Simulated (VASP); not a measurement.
# NaCl (Fm-3m) in VASP: further runs

The runs below take NaCl through single point, with TPSS.

Everything below comes from runs of VASP 6.6.1. Logs are shortened: lines on timing, memory, paths and dates and some standing lists are left out, and cuts for length are marked.

## (1) The cell of the first run

It takes space group Fm-3m (No. 225, cubic). Conventional cell: a = 5.588 Å, b = 5.588 Å, c = 5.588 Å, α = 90.00°, β = 90.00°, γ = 90.00°. Within 3.7 Å of Cl (site symmetry m-3m) lie 6 Na at 2.79 Å. Na (site symmetry m-3m) has 6 Cl at 2.79 Å within 3.7 Å.

## (2) Single point, TPSS

Input file INCAR:

```
METAGGA = TPSS
ISMEAR = 0
SIGMA = 0.03
LWAVE = False
LCHARG = False
ISIF = 2
PREC = Accurate
LASPH = True
LREAL = False
ALGO = Normal
EDIFF = 1E-6
NELM = 120
GGA_COMPAT = False
ENCUT = 340
EFERMI = MIDGAP
LMIXTAU = True
```

Input file KPOINTS:

```
Automatic mesh
0
Gamma
  7 7 7
  0 0 0
```

Input file POSCAR:

```
NaCl
1.0
    0.0000000000      2.7940632177      2.7940632177
    2.7940632177      0.0000000000      2.7940632177
    2.7940632177      2.7940632177      0.0000000000
Cl Na
1 1
Direct
    0.5000000000      0.5000000000      0.5000000000
    0.0000000000      0.0000000000      0.0000000000
```

Potentials or basis: VASP PAW PBE potentials, release 64 (Cl, Na_pv).

Command:

```sh
cat potpaw_PBE.64/Cl/POTCAR potpaw_PBE.64/Na_pv/POTCAR > POTCAR
mpirun -np 1 vasp_std > vasp.out
```

OUTCAR:

```text
METAGGA = TPSS
   ISMEAR = 0
   ISIF = 2
   PREC = Accurate
   LASPH = True
   LREAL = False
   EDIFF = 1E-6
   NELM = 120
   ENCUT = 340
   EFERMI = MIDGAP

 Found     20 irreducible k-points:

 Following reciprocal coordinates:
            Coordinates               Weight
  0.000000  0.000000  0.000000      1.000000
  0.142857  0.000000  0.000000      8.000000
  0.285714  0.000000  0.000000      8.000000
  0.428571  0.000000  0.000000      8.000000
  0.142857  0.142857  0.000000      6.000000
  0.285714  0.142857  0.000000     24.000000
   k-points           NKPTS =     20   k-points in BZ     NKDIM =     20   number of bands    NBANDS=     11
   number of dos      NEDOS =    301   number of ions     NIONS =      2
   total plane-waves  NPLWV =  13824
   dimension x,y,z NGX =    24 NGY =   24 NGZ =   24
   dimension x,y,z NGXF=    48 NGYF=   48 NGZF=   48
   ions per type =               1   1
   NGX,Y,Z   is equivalent  to a cutoff of  10.10, 10.10, 10.10 a.u.
   NGXF,Y,Z  is equivalent  to a cutoff of  20.19, 20.19, 20.19 a.u.
 SYSTEM =  unknown system
   PREC   = accura    normal or accurate (medium, high low for compatibility)
   ISTART =      0    job   : 0-new  1-cont  2-samecut
   ICHARG =      2    charge: 1-file 2-atom 10-const
   ISPIN  =      1    spin polarized calculation?
   LNONCOLLINEAR =      F non collinear calculations
   LSORBIT =      F    spin-orbit coupling
   LASPH  =      T    aspherical Exc in radial PAW
   ENCUT  =  340.0 eV  24.99 Ry    5.00 a.u.   5.94  5.94  5.94*2*pi/ulx,y,z
   NELM   =    120;   NELMIN=  2; NELMDL= -5     # of ELM steps
   EDIFF  = 0.1E-05   stopping-criterion for ELM
   LREAL  =      F    real-space projection
   EDIFFG = 0.1E-04   stopping-criterion for IOM
   NSW    =      0    number of steps for IOM
   IBRION =     -1    ionic relax: 0-MD 1-quasi-New 2-CG
   NFREE  =      0    steps in history (QN), initial steepest desc. (CG)
   ISIF   =      2    stress and relaxation
   ISYM   =      2    0-nonsym 1-usesym 2-fastsym
   POTIM  = 0.5000    time-step for ionic-motion
   TEBEG  =    0.0;   TEEND  =   0.0 temperature during run

   SCALEE = 1.0000    scale energy and forces
   PSTRESS=    0.0 pullay stress
   NELECT =      14.0000    total number of electrons
   NUPDOWN=      -1.0000    fix difference up-down
   EMIN   =  10.00;   EMAX   =-10.00  energy-range for DOS
   EFERMI =   0.00;   METHOD = MIDGAP
   ISMEAR =     0;   SIGMA  =   0.03  broadening in eV -4-tet -1-fermi 0-gaus
   EFERMI_NEDOS =   21; number of points for ismear=-14 and -15
   IALGO  =     38    algorithm
   IMIX   =      4    mixing-type and parameters
     AMIX     =   0.40;   BMIX     =  1.00
     AMIX_MAG =   1.60;   BMIX_MAG =  1.00
  volume/ion in A,a.u.               =      21.81       147.20
  Fermi-wavevector in a.u.,A,eV,Ry     =   1.120825  2.118053 17.092312  1.256249
  Thomas-Fermi vector in A             =   2.257475
   LORBIT       =      0    0 simple, 1 ext, 2 COOP (PROOUT), +10 PAW based schemes
   METAGGA = TPSS    functional components
   LHFCALC =     F    Hartree Fock is set to
   AEXX    =    0.0000 exact exchange contribution
   IVDW    =     0    specifies the selected vdW correction
   LEPSILON=     F    determine dielectric tensor
   LRPA    =     F    only Hartree local field effects (RPA)

   CSHIFT  =0.1000    complex shift for real part using Kramers Kronig

   OMEGAMAX=  -1.0    maximum frequency
 non-spin polarized calculation
 Gauss-broadening in eV      SIGMA  =   0.03
  energy-cutoff  :      340.00
  volume of cell :       43.63
 maximum number of plane-waves:       632
   NGX = 11   NGY = 11   NGZ = 11

 number of electron      13.9999966 magnetization

 Free energy of the ion-electron system (eV)
  ---------------------------------------------------
  ext. energy  EPLUGINS =         0.00000000
  ---------------------------------------------------
  free energy    TOTEN  =       -15.88454826 eV

  energy without entropy =      -15.88454826  energy(sigma->0) =      -15.88454826

 E-fermi :   2.0562     XC(G=0):  -8.4150

 val. band max:       -0.7231143825   @ k =   0.0000   0.0000   0.0000
 cond. band min:       4.8356110348   @ k =   0.0000   0.0000   0.0000
 fundamental gap:      5.5587254174
 Fermi energy:         2.0562483261

 k-point     1 :       0.0000    0.0000    0.0000
  band No.  band energies     occupation
      1     -21.6379      2.00000
      2     -21.6379      2.00000
      3     -21.6379      2.00000
      4     -13.7246      2.00000
      5      -0.7231      2.00000
      6      -0.7231      2.00000
      7      -0.7231      2.00000
      8       4.8356      0.00000
      9      10.7188      0.00000
     10      10.7188      0.00000
     11      10.7188      0.00000

 k-point     2 :       0.1429    0.0000    0.0000
  band No.  band energies     occupation
      1     -21.6442      2.00000
      2     -21.6384      2.00000
      3     -21.6384      2.00000
      4     -13.6595      2.00000
      5      -1.1992      2.00000
      6      -0.7786      2.00000
      7      -0.7786      2.00000
      8       5.4703      0.00000
      9      10.0409      0.00000
     10      10.9689      0.00000
     11      10.9689      0.00000

 k-point     3 :       0.2857    0.0000    0.0000
  band No.  band energies     occupation
      1     -21.6584      2.00000
      2     -21.6392      2.00000
      3     -21.6392      2.00000
      4     -13.5078      2.00000
      5      -2.0616      2.00000
      6      -0.8986      2.00000
      7      -0.8986      2.00000
      8       6.5177      0.00000
      9       9.6455      0.00000
     10      10.9877      0.00000
     11      10.9877      0.00000

 k-point     4 :       0.4286    0.0000    0.0000
  band No.  band energies     occupation
      1     -21.6696      2.00000
      2     -21.6400      2.00000
      3     -21.6400      2.00000
      4     -13.3804      2.00000
      5      -2.6403      2.00000
      6      -0.9903      2.00000
      7      -0.9903      2.00000
      8       6.8460      0.00000
      9      10.3333      0.00000
     10      10.6975      0.00000
     11      10.6975      0.00000

 k-point     5 :       0.1429    0.1429    0.0000
  band No.  band energies     occupation
      1     -21.6437      2.00000
      2     -21.6396      2.00000
      3     -21.6396      2.00000
      4     -13.6400      2.00000
      5      -1.2226      2.00000
      6      -0.8533      2.00000
      7      -0.8533      2.00000
      8       5.6832      0.00000
      9       9.6521      0.00000
     10      11.2287      0.00000
     11      11.2287      0.00000

 k-point     6 :       0.2857    0.1429    0.0000
  band No.  band energies     occupation
      1     -21.6536      2.00000
      2     -21.6410      2.00000
      3     -21.6404      2.00000
      4     -13.5223      2.00000
      5      -1.8421      2.00000
      6      -0.9874      2.00000
      7      -0.9818      2.00000
      8       6.6688      0.00000
      9       9.0991      0.00000
     10      10.7066      0.00000
     11      11.5301      0.00000

 [... further k-points ...]

------------------------ aborting loop because EDIFF is reached ----------------------------------------

  FORCE on cell =-STRESS in cart. coord.  units (eV):
  Direction    XX          YY          ZZ          XY          YZ          ZX
  --------------------------------------------------------------------------------------
  -------------------------------------------------------------------------------------
  Total        0.3833334      0.3833334      0.3833334      0.0000000     -0.0000000      0.0000000
  in kB       14.0782451     14.0782451     14.0782451      0.0000000     -0.0000000      0.0000000
  external PRESSURE =      14.0782451 kB  Pullay stress =       0.0000000 kB

 VOLUME and BASIS-vectors are now :
 -----------------------------------------------------------------------------
  energy-cutoff  :      340.00
  volume of cell :       43.63
      direct lattice vectors                 reciprocal lattice vectors
     0.000000000  2.794063218  2.794063218    -0.178950854  0.178950854  0.178950854
     2.794063218  0.000000000  2.794063218     0.178950854 -0.178950854  0.178950854
     2.794063218  2.794063218  0.000000000     0.178950854  0.178950854 -0.178950854

 POSITION                                       TOTAL-FORCE (eV/Angst)
 -----------------------------------------------------------------------------------
      2.79406      2.79406      2.79406        -0.000000      0.000000     -0.000000
      0.00000      0.00000      0.00000         0.000000     -0.000000      0.000000
 -----------------------------------------------------------------------------------
    total drift:                                0.000000     -0.000000     -0.000000

  FREE ENERGIE OF THE ION-ELECTRON SYSTEM (eV)
  ---------------------------------------------------
  free  energy   TOTEN  =       -15.8845482603 eV

  energy  without entropy=      -15.8845482603  energy(sigma->0) =      -15.88454826
```

OSZICAR:

```text
N       E                     dE             d eps       ncg     rms          rms(c)
DAV:   1     0.795714121594E+02    0.79571E+02   -0.65589E+03   459   0.105E+03
DAV:   2    -0.592254719467E+01   -0.85494E+02   -0.80783E+02   503   0.260E+02
DAV:   3    -0.122538507696E+02   -0.63313E+01   -0.62996E+01   515   0.770E+01
DAV:   4    -0.123623470730E+02   -0.10850E+00   -0.10842E+00   512   0.112E+01
DAV:   5    -0.123648286351E+02   -0.24816E-02   -0.24815E-02   555   0.164E+00    0.335E+00
DAV:   6    -0.156823173258E+02   -0.33175E+01   -0.32556E+00   452   0.247E+01    0.121E+00
DAV:   7    -0.155266305963E+02    0.15569E+00   -0.10259E+04   440   0.143E+05    0.932E-01
DAV:   8    -0.158618273413E+02   -0.33520E+00   -0.11635E+00   440   0.127E+01    0.632E-01
DAV:   9    -0.158791394738E+02   -0.17312E-01   -0.14600E-02   521   0.140E+00    0.546E-01
DAV:  10    -0.158798440233E+02   -0.70455E-03   -0.40526E-02   446   0.200E+00    0.326E-01
DAV:  11    -0.158842242355E+02   -0.43802E-02   -0.14164E-03   500   0.411E-01    0.233E-01
DAV:  12    -0.158836230786E+02    0.60116E-03   -0.26062E-04   467   0.149E-01    0.126E-01
DAV:  13    -0.158845120224E+02   -0.88894E-03   -0.13029E-03   446   0.350E-01    0.226E-02
DAV:  14    -0.158845335919E+02   -0.21569E-04   -0.51076E-05   506   0.686E-02    0.524E-03
DAV:  15    -0.158844927326E+02    0.40859E-04   -0.69336E-05   455   0.895E-02    0.266E-02
DAV:  16    -0.158845426071E+02   -0.49874E-04   -0.65597E-05   440   0.731E-02    0.260E-03
DAV:  17    -0.158845475109E+02   -0.49038E-05   -0.14686E-06   512   0.185E-02    0.114E-03
DAV:  18    -0.158845482603E+02   -0.74944E-06   -0.47228E-07   265   0.638E-03
   1 F= -.15884548E+02 E0= -.15884548E+02  d E =0.000000E+00
```

Run time: 23 s. Hardware: 1 thread of Intel Xeon Platinum 8259CL at 2.50GHz (Skylake/Cascade Lake), shared host; peak memory 0.13 GiB.

Results:

```yaml
Free_energy: -15.8845 eV
Pressure: 1.4 GPa
Band_gap_on_the_k_mesh: 5.56 eV
```

Levels at points of the mesh, in eV from the valence-band top:
```tsv
k point	band 4	band 5	band 6	band 7	band 8	band 9	band 10	band 11
(0.00, 0.00, 0.00)	-13.00	0.00	0.00	0.00	5.56	11.44	11.44	11.44
```

Caveat: the PAW data sets were made with another functional, which shifts forces and pressure a little.

(Continued in part 2 of 2.)
